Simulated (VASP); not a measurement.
# TePb in VASP: single point with PBEsol

Aim: the single point of TePb with PBEsol.

Everything below comes from runs of VASP 6.6.1. Logs are shortened: lines on timing, memory, paths and dates and some standing lists are left out, and cuts for length are marked.

## 1. The cell of the first run

The cell holds a slab with vacuum, 8 atoms: a = 4.554 Å, b = 4.554 Å, c = 22.660 Å, α = 90.00°, β = 90.00°, γ = 90.00°.

## 2. Single point, PBEsol

The input, INCAR:

```
SYSTEM = TePb
ALGO = Normal ; EDIFF = 1E-6
ENCUT = 520 ; GGA = PS
ISIF = 2 ; ISMEAR = -1
LASPH = .TRUE. ; LCHARG = .TRUE.
LELF = .TRUE. ; LREAL = .FALSE.
LVHAR = .TRUE. ; LWAVE = .FALSE.
NBANDS = 50 ; NELM = 100
PREC = Accurate ; SIGMA = 0.05
```

The input, KPOINTS:

```
k-points
0
G
  6 6 1
  0 0 0
```

The input, POSCAR:

```
TePb
1.0
    3.2200000000      3.2200000000      0.0000000000
   -3.2200000000      3.2200000000      0.0000000000
    0.0000000000      0.0000000000     22.6600000000
Te Pb
4 4
Direct
    0.4986860000      0.5002400000      0.2842840000
    0.4988180000      0.4992200000      0.5700100000
    0.9995130000      0.9997260000      0.4303480000
    0.9988260000      0.9983920000      0.7160030000
    0.0018690000      0.9978100000      0.2963390000
    0.9991090000      0.0004370000      0.5801250000
    0.5009050000      0.4994350000      0.4202050000
    0.5008120000      0.5024690000      0.7039400000
```

Potentials or basis: VASP PAW PBE potentials, release 64 (Te, Pb_d).

Launch:

```console
> cat potpaw_PBE.64/Te/POTCAR potpaw_PBE.64/Pb_d/POTCAR > POTCAR
> mpirun -np 1 vasp_std > vasp.out
```

OUTCAR:

```text
SYSTEM = TePb
   EDIFF = 1E-6
   ENCUT = 520
   GGA = PS
   ISIF = 2
   ISMEAR = -1
   LASPH = .TRUE.
   LREAL = .FALSE.
   NELM = 100
   PREC = Accurate

 ion  position               nearest neighbor table
   1  0.499  0.500  0.284-   7 3.08   5 3.21   5 3.23   5 3.23   5 3.25
   2  0.499  0.499  0.570-   8 3.03   6 3.22   6 3.23   6 3.23   6 3.23   7 3.39
   3  1.000  1.000  0.430-   5 3.04   7 3.22   7 3.22   7 3.23   7 3.23   6 3.39
   4  0.999  0.998  0.716-   6 3.08   8 3.21   8 3.22   8 3.24   8 3.25
   5  0.002  0.998  0.296-   3 3.04   1 3.21   1 3.23   1 3.23   1 3.25
   6  0.999  0.000  0.580-   4 3.08   2 3.22   2 3.23   2 3.23   2 3.23   3 3.39
   7  0.501  0.499  0.420-   1 3.08   3 3.22   3 3.22   3 3.23   3 3.23   2 3.39
   8  0.501  0.502  0.704-   2 3.03   4 3.21   4 3.22   4 3.24   4 3.25

  LATTYP: Found a simple tetragonal cell.
 ALAT       =     4.5537676708
 C/A-ratio  =     4.9760992738

  Lattice vectors:

 A1 = (   3.2200000000,   3.2200000000,   0.0000000000)
 A2 = (  -3.2200000000,   3.2200000000,   0.0000000000)
 A3 = (   0.0000000000,   0.0000000000,  22.6600000000)

Analysis of symmetry for initial positions (statically):
=====================================================================
 Subroutine PRICEL returns:
 Original cell was already a primitive cell.

 Routine SETGRP: Setting up the symmetry group for a
 simple tetragonal supercell.

 Subroutine GETGRP returns: Found  1 space group operations
 (whereof  1 operations were pure point group operations)
 out of a pool of 16 trial point group operations.

The static configuration has the point symmetry C_1 .

Analysis of symmetry for dynamics (positions and initial velocities):
=====================================================================
 Subroutine PRICEL returns:
 Original cell was already a primitive cell.

 Routine SETGRP: Setting up the symmetry group for a
 simple tetragonal supercell.

 Subroutine GETGRP returns: Found  1 space group operations
 (whereof  1 operations were pure point group operations)
 out of a pool of 16 trial point group operations.

The dynamic configuration has the point symmetry C_1 .

 Subroutine INISYM returns: Found  1 space group operations
 (whereof  1 operations are pure point group operations),
 and found     1 'primitive' translations

----------------------------------------------------------------------------------------

                                     Primitive cell

  volume of cell :     469.8959

  direct lattice vectors                    reciprocal lattice vectors
     3.220000000  3.220000000  0.000000000     0.155279503  0.155279503  0.000000000
    -3.220000000  3.220000000  0.000000000    -0.155279503  0.155279503  0.000000000
     0.000000000  0.000000000 22.660000000     0.000000000  0.000000000  0.044130627

  length of vectors
     4.553767671  4.553767671 22.660000000     0.219598379  0.219598379  0.044130627

  position of ions in fractional coordinates (direct lattice)
     0.498686000  0.500240000  0.284284000
     0.498818000  0.499220000  0.570010000
     0.999513000  0.999726000  0.430348000
     0.998826000  0.998392000  0.716003000
     0.001869000  0.997810000  0.296339000
     0.999109000  0.000437000  0.580125000
     0.500905000  0.499435000  0.420205000
     0.500812000  0.502469000  0.703940000

  ion indices of the primitive-cell ions
   primitive index   ion index
                 1           1
                 2           2
                 3           3
                 4           4
                 5           5
                 6           6
                 7           7
                 8           8

----------------------------------------------------------------------------------------

 KPOINTS: k-points

Automatic generation of k-mesh.
 Grid dimensions read from file:
 generate k-points for:    6    6    1

 Generating k-lattice:

  Cartesian coordinates                     Fractional coordinates (reciprocal lattice)
     0.025879917  0.025879917  0.000000000     0.166666667  0.000000000  0.000000000
    -0.025879917  0.025879917  0.000000000     0.000000000  0.166666667  0.000000000
     0.000000000  0.000000000  0.044130627     0.000000000  0.000000000  1.000000000

  Length of vectors
     0.036599730  0.036599730  0.044130627

  Shift w.r.t. Gamma in fractional coordinates (k-lattice)
     0.000000000  0.000000000  0.000000000

 Subroutine IBZKPT returns following result:
 ===========================================

 Found     20 irreducible k-points:

 Following reciprocal coordinates:
            Coordinates               Weight
  0.000000  0.000000  0.000000      1.000000
  0.166667  0.000000  0.000000      2.000000
  0.000000  0.166667  0.000000      2.000000
  0.333333  0.000000  0.000000      2.000000
  0.000000  0.333333  0.000000      2.000000
  0.500000  0.000000  0.000000      1.000000
[... 12 lines left out ...]
 -0.333333  0.500000  0.000000      2.000000
  0.500000  0.500000  0.000000      1.000000
   k-points           NKPTS =     20   k-points in BZ     NKDIM =     20   number of bands    NBANDS=     50
   number of dos      NEDOS =    301   number of ions     NIONS =      8
   total plane-waves  NPLWV = 233280
   dimension x,y,z NGX =    36 NGY =   36 NGZ =  180
   dimension x,y,z NGXF=    72 NGYF=   72 NGZF=  360
   ions per type =               4   4
   NGX,Y,Z   is equivalent  to a cutoff of  13.14, 13.14, 13.21 a.u.
   NGXF,Y,Z  is equivalent  to a cutoff of  26.29, 26.29, 26.41 a.u.
 SYSTEM =  TePb
   PREC   = accura    normal or accurate (medium, high low for compatibility)
   ISTART =      0    job   : 0-new  1-cont  2-samecut
   ICHARG =      2    charge: 1-file 2-atom 10-const
   ISPIN  =      1    spin polarized calculation?
   LNONCOLLINEAR =      F non collinear calculations
   LSORBIT =      F    spin-orbit coupling
   LASPH  =      T    aspherical Exc in radial PAW
   ENCUT  =  520.0 eV  38.22 Ry    6.18 a.u.   8.47  8.47 42.13*2*pi/ulx,y,z
   NELM   =    100;   NELMIN=  2; NELMDL= -5     # of ELM steps
   EDIFF  = 0.1E-05   stopping-criterion for ELM
   LREAL  =      F    real-space projection
   EDIFFG = 0.1E-04   stopping-criterion for IOM
   NSW    =      0    number of steps for IOM
   IBRION =     -1    ionic relax: 0-MD 1-quasi-New 2-CG
   NFREE  =      0    steps in history (QN), initial steepest desc. (CG)
   ISIF   =      2    stress and relaxation
   ISYM   =      2    0-nonsym 1-usesym 2-fastsym
   POTIM  = 0.5000    time-step for ionic-motion
   TEBEG  =    0.0;   TEEND  =   0.0 temperature during run
   PSTRESS=    0.0 pullay stress
   NELECT =      80.0000    total number of electrons
   NUPDOWN=      -1.0000    fix difference up-down
   EMIN   =  10.00;   EMAX   =-10.00  energy-range for DOS
   EFERMI =   0.00;   METHOD = LEGACY
   ISMEAR =    -1;   SIGMA  =   0.05  broadening in eV -4-tet -1-fermi 0-gaus
   EFERMI_NEDOS =   21; number of points for ismear=-14 and -15
   IALGO  =     38    algorithm
   IMIX   =      4    mixing-type and parameters
     AMIX     =   0.40;   BMIX     =  1.00
     AMIX_MAG =   1.60;   BMIX_MAG =  1.00
  volume/ion in A,a.u.               =      58.74       396.38
  Fermi-wavevector in a.u.,A,eV,Ry     =   0.907342  1.714627 11.201258  0.823269
  Thomas-Fermi vector in A             =   2.031138
   LORBIT       =      0    0 simple, 1 ext, 2 COOP (PROOUT), +10 PAW based schemes
   GGA     = PS    functional components
   LHFCALC =     F    Hartree Fock is set to
   AEXX    =    0.0000 exact exchange contribution
   IVDW    =     0    specifies the selected vdW correction
   LEPSILON=     F    determine dielectric tensor
   LRPA    =     F    only Hartree local field effects (RPA)
 non-spin polarized calculation
  energy-cutoff  :      520.00
  volume of cell :      469.90
 maximum number of plane-waves:     12682
 NGX is ok and might be reduce to    36

 number of electron      80.0000015 magnetization

 Free energy of the ion-electron system (eV)
  ---------------------------------------------------
  ext. energy  EPLUGINS =         0.00000000
  ---------------------------------------------------
  free energy    TOTEN  =       -32.46867791 eV

  energy without entropy =      -32.46867539  energy(sigma->0) =      -32.46867665

 E-fermi :   1.6456     XC(G=0):  -5.8886

 val. band max:        1.0255818063   @ k =   0.0000   0.5000   0.0000
 cond. band min:       2.2300644034   @ k =   0.0000   0.5000   0.0000
 fundamental gap:      1.2044825971
 Fermi energy:         1.6455586873

 k-point     1 :       0.0000    0.0000    0.0000
  band No.  band energies     occupation
      1     -15.5354      2.00000
      2     -15.5312      2.00000
      3     -15.4570      2.00000
      4     -15.4570      2.00000
      5     -15.4560      2.00000
      6     -15.4560      2.00000
[... 42 lines left out ...]
     49       5.5583      0.00000
     50       5.5626      0.00000

 k-point     2 :       0.1667    0.0000    0.0000
  band No.  band energies     occupation
      1     -15.5289      2.00000
      2     -15.5254      2.00000
      3     -15.4586      2.00000
      4     -15.4583      2.00000
      5     -15.4576      2.00000
      6     -15.4573      2.00000
[... 42 lines left out ...]
     49       4.9465      0.00000
     50       5.0852      0.00000

 k-point     3 :       0.0000    0.1667    0.0000
  band No.  band energies     occupation
      1     -15.5289      2.00000
      2     -15.5254      2.00000
      3     -15.4586      2.00000
      4     -15.4583      2.00000
      5     -15.4576      2.00000
      6     -15.4573      2.00000
[... 42 lines left out ...]
     49       4.9494      0.00000
     50       5.0833      0.00000

 k-point     4 :       0.3333    0.0000    0.0000
  band No.  band energies     occupation
      1     -15.5157      2.00000
      2     -15.5140      2.00000
      3     -15.4634      2.00000
      4     -15.4625      2.00000
      5     -15.4606      2.00000
      6     -15.4596      2.00000
[... 787 lines left out ...]
 k-point    19 :      -0.3333    0.5000    0.0000
  band No.  band energies     occupation
      1     -15.5176      2.00000
      2     -15.5171      2.00000
      3     -15.4907      2.00000
      4     -15.4900      2.00000
      5     -15.4677      2.00000
      6     -15.4670      2.00000
[... 42 lines left out ...]
     49       5.8203      0.00000
     50       5.8266      0.00000

 k-point    20 :       0.5000    0.5000    0.0000
  band No.  band energies     occupation
      1     -15.5228      2.00000
      2     -15.5223      2.00000
      3     -15.4992      2.00000
      4     -15.4985      2.00000
      5     -15.4648      2.00000
      6     -15.4648      2.00000
[... 42 lines left out ...]
     49       6.8407      0.00000
     50       6.8533      0.00000

------------------------ aborting loop because EDIFF is reached ----------------------------------------

  FORCE on cell =-STRESS in cart. coord.  units (eV):
  Direction    XX          YY          ZZ          XY          YZ          ZX
  --------------------------------------------------------------------------------------
  -------------------------------------------------------------------------------------
  Total       -0.3234215     -0.3233180     -0.1483820     -0.0002554      0.0050818     -0.0146178
  in kB       -1.1027521     -1.1023992     -0.5059296     -0.0008707      0.0173272     -0.0498414
  external PRESSURE =      -0.9036936 kB  Pullay stress =       0.0000000 kB

 VOLUME and BASIS-vectors are now :
 -----------------------------------------------------------------------------
  energy-cutoff  :      520.00
  volume of cell :      469.90
      direct lattice vectors                 reciprocal lattice vectors
     3.220000000  3.220000000  0.000000000     0.155279503  0.155279503  0.000000000
    -3.220000000  3.220000000  0.000000000    -0.155279503  0.155279503  0.000000000
     0.000000000  0.000000000 22.660000000     0.000000000  0.000000000  0.044130627

 POSITION                                       TOTAL-FORCE (eV/Angst)
 -----------------------------------------------------------------------------------
     -0.00500      3.21654      6.44188         0.012365     -0.000148      0.011429
     -0.00129      3.21368     12.91643        -0.002359      0.000845     -0.026505
     -0.00069      6.43755      9.75169         0.001686      0.001176      0.019831
      0.00140      6.43104     16.22463        -0.006248      0.011552     -0.008942
     -3.20693      3.21897      6.71504        -0.011086      0.000495     -0.005896
      3.21572      3.21854     13.14563         0.004019     -0.000461      0.004417
      0.00473      3.22109      9.52185        -0.002981     -0.001910     -0.006437
     -0.00534      3.23056     15.95128         0.004603     -0.011549      0.012103
 -----------------------------------------------------------------------------------
    total drift:                               -0.000326     -0.000218     -0.000185

  FREE ENERGIE OF THE ION-ELECTRON SYSTEM (eV)
  ---------------------------------------------------
  free  energy   TOTEN  =       -32.4686779059 eV

  energy  without entropy=      -32.4686753948  energy(sigma->0) =      -32.46867665
```

Wall time 12 min (1 thread of Intel Xeon (Emerald Rapids), shared host); peak memory 0.75 GiB.

Results:

| Quantity | Value |
| --- | --- |
| Free energy | -32.4687 eV |
| Largest force | 0.027 eV/Å |
| Band gap on the k mesh | 1.20 eV |

Forces in eV/Å, atoms in the order of the input:
```
Te   0.012  0.000  0.011
Te  -0.002  0.001 -0.027
Te   0.002  0.001  0.020
Te  -0.006  0.012 -0.009
Pb  -0.011  0.000 -0.006
Pb   0.004  0.000  0.004
Pb  -0.003 -0.002 -0.006
Pb   0.005 -0.012  0.012
```

Caveat: there is no dipole correction, which matters where the two faces differ; the PAW data sets were made with another functional, which shifts forces and pressure a little; spin-orbit coupling is left out, which moves the levels of the heavy elements.
